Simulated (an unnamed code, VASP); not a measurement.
## Al3Cu: VASP beside the unnamed code

```xyz
4
Lattice="2.7784 0.0000 0.0000 0.0000 2.7784 0.0000 0.0000 0.0000 7.5134" Properties=species:S:1:pos:R:3 pbc="T T T"
Al    0.0000    0.0000    3.7567
Al    1.3892    1.3892    1.6989
Al    1.3892    1.3892    5.8145
Cu    0.0000    0.0000    0.0000
```

Alike in both runs: task single point; functional PBEsol; k mesh 16 × 16 × 6; occupations gaussian, width 0.1 eV; no spin polarisation.

|  | VASP | unnamed code |
| --- | --- | --- |
| version | VASP 6.6.1 | unnamed code |
| potentials or method | VASP PAW PBE potentials, release 64 (Al, Cu) | scalar-relativistic, plane waves, PAW |
| plane-wave cutoff (eV) | 520 | 460 |
| valence electrons in the cell | 20 | 28 |

VASP gave:

| Property | Result |
| --- | --- |
| gap on the k mesh at the Fermi level (eV) | none |
| pressure (GPa) | 0.9 |
| traceless stress, the component that is largest in VASP (GPa) | 0.56 |
| rms of the force components (eV/Å) | 0.082 |

Which values does the unnamed code return?

gap on the k mesh at the Fermi level (eV): none; pressure (GPa): 0.9; traceless stress, the component that is largest in VASP (GPa): 0.58; rms of the force components (eV/Å): 0.091.

VASP's potentials were made for PBE, not for PBEsol. Atom by atom the forces differ by 0.009 eV/Å (rms over components). A gap of «none» marks a metal or a gap that the smearing closes. VASP's potentials hold 20 valence electrons a cell and the unnamed code's 28, so a difference there can come from the potentials and not from the codes.

Cost of the runs:

|  | VASP | unnamed code |
| --- | --- | --- |
| wall time | not given | 17 s |
| run on | 1 core | 1 thread |
| processor | Intel Xeon Platinum 8375C (Ice Lake) | Intel Xeon Platinum 8259CL (Skylake/Cascade Lake) |
| launch command | `mpirun -np 1 vasp_std > vasp.out` | `dft run input.yaml --threads 1 --pin off --max-ram 2560MiB --backend cpu --events-out ev --progress --plain --runs-dir out` |

Each run was timed once on a host shared with other jobs, which can slow it. A run may also have computed things that aren't shown. The unnamed code was a development build.
